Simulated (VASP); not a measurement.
Runs of VASP 6.6.1 on CuI. The structure is trigonal, space group R-3m (No. 166). Conventional cell: a = 4.155 Å, b = 4.155 Å, c = 20.480 Å, α = 90.00°, β = 90.00°, γ = 120.00°. Cu (site symmetry 3m) has 4 I at 2.52 to 2.65 Å and 3 Cu at 2.85 Å within 3.3 Å. Within 3.5 Å of I (site symmetry -3m) lie 2 Cu at 2.65 Å. I (site symmetry -3m) has 6 Cu at 2.52 Å within 3.3 Å. 

| k mesh | gap on the mesh (eV) | pressure (GPa) | largest force (eV/Å) |
| --- | --- | --- | --- |
| 6 × 6 × 6 | none | 3.6 | 0.95 |
| 2 × 2 × 2 | none | 7.7 | 0.95 |
| 4 × 4 × 4 | none | (a) | 0.93 |
| 3 × 3 × 3 | none | 4.5 | 0.90 |

Alike in all rows: task single point; level PBEsol; potentials or basis VASP PAW PBE potentials, release 64 (Cu, I); no spin polarisation; cell as given; cutoff (eV) 600; smearing fermi-dirac 0.02 eV.

Fill in the values left out.

(a) 3.9.

Caveats: some runs use coarse meshes; semilocal functionals underestimate gaps, and a narrow one can read as zero; the PAW data sets were made with another functional, which shifts forces and pressure a little; spin-orbit coupling is left out, which moves the levels of the heavy elements; the stress differs along the axes, from -3 to 7 GPa (at least some runs).

A k mesh can miss the band edges, and the runs leave out spin-orbit coupling on I.

A gap of «none» marks levels without a gap at the run's occupations.

Time and hardware: 4 timed runs behind this (PBEsol single point; inputs of 4 atoms) took 79 s to 5 min of wall time each, on one MPI rank of AMD EPYC 7R43 (Zen 3). Launch command: `mpirun -np 1 vasp_std > vasp.out`. The hosts were shared with other jobs.
